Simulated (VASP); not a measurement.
# P (Ia-3d) in VASP: single point with PBE

Aim: the single point of P with PBE.

Program: VASP 6.6.1. These are calculated values, not measurements. Logs are shortened: lines on timing, memory, paths and dates and some standing lists are left out, and cuts for length are marked.

## 1. The cell of the first run

Symmetry: Ia-3d, No. 230, cubic system. The conventional cell has a = 6.516 Å, b = 6.516 Å, c = 6.516 Å, α = 90.00°, β = 90.00°, γ = 90.00°. Within 3.0 Å of P (site symmetry 32) lie 5 P at 2.30 to 2.82 Å.

## 2. Single point, PBE

INCAR reads:

```
SYSTEM = P
PREC = Accurate
ENCUT = 500
EDIFF = 1E-6
ISMEAR = 0
SIGMA = 0.1
LREAL = .False.
LASPH = .True.
NELM = 120
ALGO = Normal
ISIF = 2
LWAVE = .False.
LCHARG = .True.
GGA = PE
LELF = .True.
LVHAR = .True.
NBANDS = 30
GGA_COMPAT = .False.
```

KPOINTS reads:

```
Automatic mesh
0
Gamma
  8 8 8
  0 0 0
```

POSCAR reads:

```
P
1.0
   -3.2580928810      3.2580928810      3.2580928810
    3.2580928810     -3.2580928810      3.2580928810
    3.2580928810      3.2580928810     -3.2580928810
P
8
Direct
    0.2500000000      0.2500000000      0.2500000000
    0.5000000000      0.0000000000      0.2500000000
    0.0000000000      0.2500000000      0.5000000000
    0.2500000000      0.5000000000      0.0000000000
    0.7500000000      0.7500000000      0.7500000000
    0.5000000000      0.0000000000      0.7500000000
    0.0000000000      0.7500000000      0.5000000000
    0.7500000000      0.5000000000      0.0000000000
```

Potentials or basis: VASP PAW PBE potentials, release 64 (P).

Started as:

```console
$ cat potpaw_PBE.64/P/POTCAR > POTCAR
$ mpirun -np 1 vasp_std > vasp.out
```

OUTCAR:

```text
SYSTEM = P
   PREC = Accurate
   ENCUT = 500
   EDIFF = 1E-6
   ISMEAR = 0
   LREAL = .False.
   LASPH = .True.
   NELM = 120
   ISIF = 2
   GGA = PE

 ion  position               nearest neighbor table
   1  0.250  0.250  0.250-   2 2.30   3 2.30   4 2.30   5 2.82   5 2.82
   2  0.500  0.000  0.250-   1 2.30   3 2.30   4 2.30   6 2.82   6 2.82
   3  0.000  0.250  0.500-   1 2.30   4 2.30   2 2.30   7 2.82   7 2.82
   4  0.250  0.500  0.000-   1 2.30   2 2.30   3 2.30   8 2.82   8 2.82
   5  0.750  0.750  0.750-   6 2.30   7 2.30   8 2.30   1 2.82   1 2.82
   6  0.500  0.000  0.750-   5 2.30   8 2.30   7 2.30   2 2.82   2 2.82
   7  0.000  0.750  0.500-   5 2.30   6 2.30   8 2.30   3 2.82   3 2.82
   8  0.750  0.500  0.000-   5 2.30   7 2.30   6 2.30   4 2.82   4 2.82

  LATTYP: Found a body centered cubic cell.
 ALAT       =     6.5161857620

  Lattice vectors:

 A1 = (  -3.2580928810,   3.2580928810,   3.2580928810)
 A2 = (   3.2580928810,  -3.2580928810,   3.2580928810)
 A3 = (   3.2580928810,   3.2580928810,  -3.2580928810)

Analysis of symmetry for initial positions (statically):
=====================================================================
 Subroutine PRICEL returns:
 Original cell was already a primitive cell.

 Routine SETGRP: Setting up the symmetry group for a
 body centered cubic supercell.

 Subroutine GETGRP returns: Found 48 space group operations
 (whereof  6 operations were pure point group operations)
 out of a pool of 48 trial point group operations.

The static configuration has the point symmetry S_6 .
 The point group associated with its full space group is O_h .

Analysis of symmetry for dynamics (positions and initial velocities):
=====================================================================
 Subroutine PRICEL returns:
 Original cell was already a primitive cell.

 Routine SETGRP: Setting up the symmetry group for a
 body centered cubic supercell.

 Subroutine GETGRP returns: Found 48 space group operations
 (whereof  6 operations were pure point group operations)
 out of a pool of 48 trial point group operations.

The dynamic configuration has the point symmetry S_6 .
 The point group associated with its full space group is O_h .

 Subroutine INISYM returns: Found 48 space group operations
 (whereof  6 operations are pure point group operations),
 and found     1 'primitive' translations

----------------------------------------------------------------------------------------

                                     Primitive cell

  volume of cell :     138.3408

  direct lattice vectors                    reciprocal lattice vectors
    -3.258092881  3.258092881  3.258092881     0.000000000  0.153464010  0.153464010
     3.258092881 -3.258092881  3.258092881     0.153464010  0.000000000  0.153464010
     3.258092881  3.258092881 -3.258092881     0.153464010  0.153464010  0.000000000

  length of vectors
     5.643182406  5.643182406  5.643182406     0.217030885  0.217030885  0.217030885

  position of ions in fractional coordinates (direct lattice)
     0.250000000  0.250000000  0.250000000
     0.500000000  0.000000000  0.250000000
     0.000000000  0.250000000  0.500000000
     0.250000000  0.500000000  0.000000000
     0.750000000  0.750000000  0.750000000
     0.500000000  0.000000000  0.750000000
     0.000000000  0.750000000  0.500000000
     0.750000000  0.500000000  0.000000000

  ion indices of the primitive-cell ions
   primitive index   ion index
                 1           1
                 2           2
                 3           3
                 4           4
                 5           5
                 6           6
                 7           7
                 8           8

----------------------------------------------------------------------------------------

 KPOINTS: Automatic mesh

Automatic generation of k-mesh.
 Grid dimensions read from file:
 generate k-points for:    8    8    8

 Generating k-lattice:

  Cartesian coordinates                     Fractional coordinates (reciprocal lattice)
     0.000000000  0.019183001  0.019183001     0.125000000  0.000000000  0.000000000
     0.019183001  0.000000000  0.019183001     0.000000000  0.125000000  0.000000000
     0.019183001  0.019183001  0.000000000     0.000000000  0.000000000  0.125000000

  Length of vectors
     0.027128861  0.027128861  0.027128861

  Shift w.r.t. Gamma in fractional coordinates (k-lattice)
     0.000000000  0.000000000  0.000000000

 Subroutine IBZKPT returns following result:
 ===========================================

 Found     29 irreducible k-points:

 Following reciprocal coordinates:
            Coordinates               Weight
  0.000000  0.000000  0.000000      1.000000
  0.125000  0.000000  0.000000     12.000000
  0.250000  0.000000  0.000000     12.000000
  0.375000  0.000000  0.000000     12.000000
  0.500000  0.000000  0.000000      6.000000
  0.125000  0.125000  0.000000     24.000000
[... 16 lines left out ...]
 -0.250000  0.250000  0.250000      6.000000
 -0.375000  0.375000  0.250000     24.000000
 [... further k-points ...]
   k-points           NKPTS =     29   k-points in BZ     NKDIM =     29   number of bands    NBANDS=     30
   number of dos      NEDOS =    301   number of ions     NIONS =      8
   total plane-waves  NPLWV =  74088
   dimension x,y,z NGX =    42 NGY =   42 NGZ =   42
   dimension x,y,z NGXF=    84 NGYF=   84 NGZF=   84
   ions per type =               8
   NGX,Y,Z   is equivalent  to a cutoff of  12.37, 12.37, 12.37 a.u.
   NGXF,Y,Z  is equivalent  to a cutoff of  24.75, 24.75, 24.75 a.u.
 SYSTEM =  P
   PREC   = accura    normal or accurate (medium, high low for compatibility)
   ISTART =      0    job   : 0-new  1-cont  2-samecut
   ICHARG =      2    charge: 1-file 2-atom 10-const
   ISPIN  =      1    spin polarized calculation?
   LNONCOLLINEAR =      F non collinear calculations
   LSORBIT =      F    spin-orbit coupling
   LASPH  =      T    aspherical Exc in radial PAW
   ENCUT  =  500.0 eV  36.75 Ry    6.06 a.u.  10.29 10.29 10.29*2*pi/ulx,y,z
   NELM   =    120;   NELMIN=  2; NELMDL= -5     # of ELM steps
   EDIFF  = 0.1E-05   stopping-criterion for ELM
   LREAL  =      F    real-space projection
   EDIFFG = 0.1E-04   stopping-criterion for IOM
   NSW    =      0    number of steps for IOM
   IBRION =     -1    ionic relax: 0-MD 1-quasi-New 2-CG
   NFREE  =      0    steps in history (QN), initial steepest desc. (CG)
   ISIF   =      2    stress and relaxation
   ISYM   =      2    0-nonsym 1-usesym 2-fastsym
   POTIM  = 0.5000    time-step for ionic-motion
   TEBEG  =    0.0;   TEEND  =   0.0 temperature during run
   PSTRESS=    0.0 pullay stress
   NELECT =      40.0000    total number of electrons
   NUPDOWN=      -1.0000    fix difference up-down
   EMIN   =  10.00;   EMAX   =-10.00  energy-range for DOS
   EFERMI =   0.00;   METHOD = LEGACY
   ISMEAR =     0;   SIGMA  =   0.10  broadening in eV -4-tet -1-fermi 0-gaus
   EFERMI_NEDOS =   21; number of points for ismear=-14 and -15
   IALGO  =     38    algorithm
   IMIX   =      4    mixing-type and parameters
     AMIX     =   0.40;   BMIX     =  1.00
     AMIX_MAG =   1.60;   BMIX_MAG =  1.00
  volume/ion in A,a.u.               =      17.29       116.70
  Fermi-wavevector in a.u.,A,eV,Ry     =   1.082542  2.045708 15.944625  1.171897
  Thomas-Fermi vector in A             =   2.218586
   LORBIT       =      0    0 simple, 1 ext, 2 COOP (PROOUT), +10 PAW based schemes
   GGA     = PE    functional components
   LHFCALC =     F    Hartree Fock is set to
   AEXX    =    0.0000 exact exchange contribution
   IVDW    =     0    specifies the selected vdW correction
   LEPSILON=     F    determine dielectric tensor
   LRPA    =     F    only Hartree local field effects (RPA)
 non-spin polarized calculation
 Gauss-broadening in eV      SIGMA  =   0.10
  energy-cutoff  :      500.00
  volume of cell :      138.34
 maximum number of plane-waves:      3564
 NGX is ok and might be reduce to    42

 number of electron      39.9999997 magnetization

 Free energy of the ion-electron system (eV)
  ---------------------------------------------------
  ext. energy  EPLUGINS =         0.00000000
  ---------------------------------------------------
  free energy    TOTEN  =       -39.29423015 eV

  energy without entropy =      -39.26934599  energy(sigma->0) =      -39.28178807

 E-fermi :   7.8649     XC(G=0): -10.4571

 val. band max:        7.8349896583   @ k =   0.5000   0.0000   0.0000
 cond. band min:       7.8848363865   @ k =   0.5000   0.5000   0.3750
 fundamental gap:      0.0498467281
 Fermi energy:         7.8648771572

 k-point     1 :       0.0000    0.0000    0.0000
  band No.  band energies     occupation
      1      -7.8454      2.00000
      2      -4.8158      2.00000
      3      -3.1120      2.00000
      4      -3.1120      2.00000
      5      -3.1120      2.00000
      6      -2.1538      2.00000
[... 22 lines left out ...]
     29      12.3672      0.00000
     30      12.3931      0.00000

 k-point     2 :       0.1250    0.0000    0.0000
  band No.  band energies     occupation
      1      -7.7522      2.00000
      2      -4.8538      2.00000
      3      -3.6233      2.00000
      4      -3.4504      2.00000
      5      -3.1013      2.00000
      6      -2.2457      2.00000
[... 22 lines left out ...]
     29      11.9068      0.00000
     30      12.5222      0.00000

 k-point     3 :       0.2500    0.0000    0.0000
  band No.  band energies     occupation
      1      -7.4747      2.00000
      2      -5.0536      2.00000
      3      -4.3356      2.00000
      4      -3.9203      2.00000
      5      -3.0658      2.00000
      6      -2.4580      2.00000
[... 22 lines left out ...]
     29      11.7848      0.00000
     30      11.8823      0.00000

 k-point     4 :       0.3750    0.0000    0.0000
  band No.  band energies     occupation
      1      -7.0199      2.00000
      2      -5.6766      2.00000
      3      -4.5701      2.00000
      4      -4.2812      2.00000
      5      -2.9940      2.00000
      6      -2.6862      2.00000
[... 22 lines left out ...]
     29      11.7193      0.00000
     30      11.7344      0.00000

 k-point     5 :       0.5000    0.0000    0.0000
  band No.  band energies     occupation
      1      -6.4046      2.00000
      2      -6.4046      2.00000
      3      -4.5031      2.00000
      4      -4.5031      2.00000
      5      -2.8703      2.00000
      6      -2.8703      2.00000
[... 22 lines left out ...]
     29      11.8930      0.00000
     30      11.8930      0.00000
[... 526 lines left out ...]
     29      11.4435      0.00000
     30      11.9841      0.00000

 k-point    22 :       0.2500    0.2500    0.2500
  band No.  band energies     occupation
      1      -5.7505      2.00000
      2      -5.7505      2.00000
      3      -5.7505      2.00000
      4      -5.7505      2.00000
      5      -1.3539      2.00000
      6      -1.3539      2.00000
[... 22 lines left out ...]
     29      12.9138      0.00000
     30      12.9138      0.00000

 k-point    23 :      -0.2500    0.2500    0.2500
  band No.  band energies     occupation
      1      -7.1070      2.00000
      2      -5.0223      2.00000
      3      -4.4030      2.00000
      4      -4.4030      2.00000
      5      -4.1585      2.00000
      6      -2.6576      2.00000
[... 22 lines left out ...]
     29      10.3503      0.00000
     30      10.7893      0.00000

 k-point    24 :      -0.3750    0.3750    0.2500
  band No.  band energies     occupation
      1      -6.6566      2.00000
      2      -5.3608      2.00000
      3      -4.7942      2.00000
      4      -4.6622      2.00000
      5      -4.0180      2.00000
      6      -3.1173      2.00000
[... 22 lines left out ...]
     29      10.6455      0.00000
     30      10.7676      0.00000

 [... further k-points ...]
[... 5 lines left out ...]
  --------------------------------------------------------------------------------------
  -------------------------------------------------------------------------------------
  Total       -0.1611032     -0.1611032     -0.1611032      0.0000000      0.0000000     -0.0000000
  in kB       -1.8657967     -1.8657967     -1.8657967      0.0000000      0.0000000     -0.0000000
  external PRESSURE =      -1.8657967 kB  Pullay stress =       0.0000000 kB

 VOLUME and BASIS-vectors are now :
 -----------------------------------------------------------------------------
  energy-cutoff  :      500.00
  volume of cell :      138.34
      direct lattice vectors                 reciprocal lattice vectors
    -3.258092881  3.258092881  3.258092881     0.000000000  0.153464010  0.153464010
     3.258092881 -3.258092881  3.258092881     0.153464010  0.000000000  0.153464010
     3.258092881  3.258092881 -3.258092881     0.153464010  0.153464010  0.000000000

 POSITION                                       TOTAL-FORCE (eV/Angst)
 -----------------------------------------------------------------------------------
      0.81452      0.81452      0.81452         0.000000     -0.000000     -0.000000
     -0.81452      2.44357      0.81452         0.000000      0.000000      0.000000
      2.44357      0.81452     -0.81452        -0.000000     -0.000000      0.000000
      0.81452     -0.81452      2.44357        -0.000000     -0.000000     -0.000000
      2.44357      2.44357      2.44357        -0.000000     -0.000000     -0.000000
      0.81452      4.07262     -0.81452        -0.000000      0.000000     -0.000000
      4.07262     -0.81452      0.81452         0.000000      0.000000      0.000000
     -0.81452      0.81452      4.07262         0.000000     -0.000000     -0.000000
 -----------------------------------------------------------------------------------
    total drift:                               -0.000000     -0.000000     -0.000000

  FREE ENERGIE OF THE ION-ELECTRON SYSTEM (eV)
  ---------------------------------------------------
  free  energy   TOTEN  =       -39.2942301510 eV

  energy  without entropy=      -39.2693459917  energy(sigma->0) =      -39.28178807
```

Run time: 1.9 min. Hardware: 1 thread of Intel Xeon (Emerald Rapids), shared host; peak memory 0.28 GiB.

Results:

```
Free energy            : -39.2942 eV
Pressure               : -0.2 GPa
Band gap on the k mesh : zero (bands 20 and 21 overlap by 1.88 eV)
```

Levels at points of the mesh, in eV from the Fermi level:
```csv
k point,band 17,band 18,band 19,band 20,band 21,band 22,band 23,band 24
"(0.00, 0.00, 0.00)",-0.21,-0.21,-0.21,0.95,0.95,0.95,1.72,1.72
"(0.50, 0.00, 0.00)",-2.16,-2.16,-1.41,-1.41,-0.03,-0.03,1.99,1.99
"(0.50, 0.50, 0.50)",-1.01,-1.01,-1.01,-1.01,-0.93,-0.93,0.92,0.92
```

The gap in the log of VASP goes by the Fermi energy; the results here count the filled bands.